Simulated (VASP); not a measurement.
Here is a VASP 6.6.1 calculation.

File INCAR:

```
SYSTEM = RbTlN3
  ALGO = Normal
  EDIFF = 1E-6
  ENCUT = 520
  GGA = PE
  GGA_COMPAT = .FALSE.
  ISIF = 2
  ISMEAR = 1
  LASPH = .TRUE.
  LCHARG = .FALSE.
  LREAL = .FALSE.
  LWAVE = .FALSE.
  NBANDS = 48
  NELM = 120
  PREC = Accurate
  SIGMA = 0.15
```

File KPOINTS:

```
k-points
0
G
  2 3 3
  0 0 0
```

File POSCAR:

```
RbTlN3
1.0
    7.0173430000      0.0000000000      0.0000000000
    0.0000000000      6.0975680000      0.0000000000
   -1.4334690000      0.0000000000      4.8894130000
Tl N Rb
2 6 2
Direct
    0.1153184271      0.2533664241      0.1022861026
    0.8793011148      0.7183185165      0.9143717252
    0.0916225785      0.2745527397      0.5895607510
    0.9187343078      0.7124602792      0.5173643544
    0.2891765453     -0.1061431377      0.1906584696
    0.5716012330      0.3994528638      0.7759246355
    0.6895933876      1.0841911070      0.7701347790
    0.3492966659      0.6146780159      0.1800091340
    0.6616973667      0.2810561522      0.2896130885
    0.3425056684      0.7695768214      0.7168105865
```

Potentials or basis: VASP PAW PBE potentials, release 64 (Tl_d, N, Rb_sv).

Launch:

```console
$ cat potpaw_PBE.64/Tl_d/POTCAR potpaw_PBE.64/N/POTCAR potpaw_PBE.64/Rb_sv/POTCAR > POTCAR
$ mpirun -np 1 vasp_std > vasp.out
```

**Question.** Estimate the pressure.

**Answer.** -5.0 GPa.

**Question.** What does it give for the band gap on the k mesh?

**Answer.** Zero (bands 37 and 38 overlap by 0.26 eV).

**Question.** What does it give for the largest force?

**Answer.** 7.437 eV/Å.

Stress tensor (GPa, compression positive):
```
  0.18   4.45  -1.89
  4.45 -18.36  -1.79
 -1.89  -1.79   3.23
```

Caveat: the k points lie up to 0.47 Å⁻¹ apart; spin-orbit coupling is left out, which moves the levels of the heavy elements; forces of over 1 eV/Å act on the atoms, so gaps and moduli don't describe the material at rest.

Timing: the PBE single point behind this (10 atoms in its input) took 2.7 min on one MPI rank of Intel Xeon (Emerald Rapids). The host was shared with other jobs, which can slow a run.
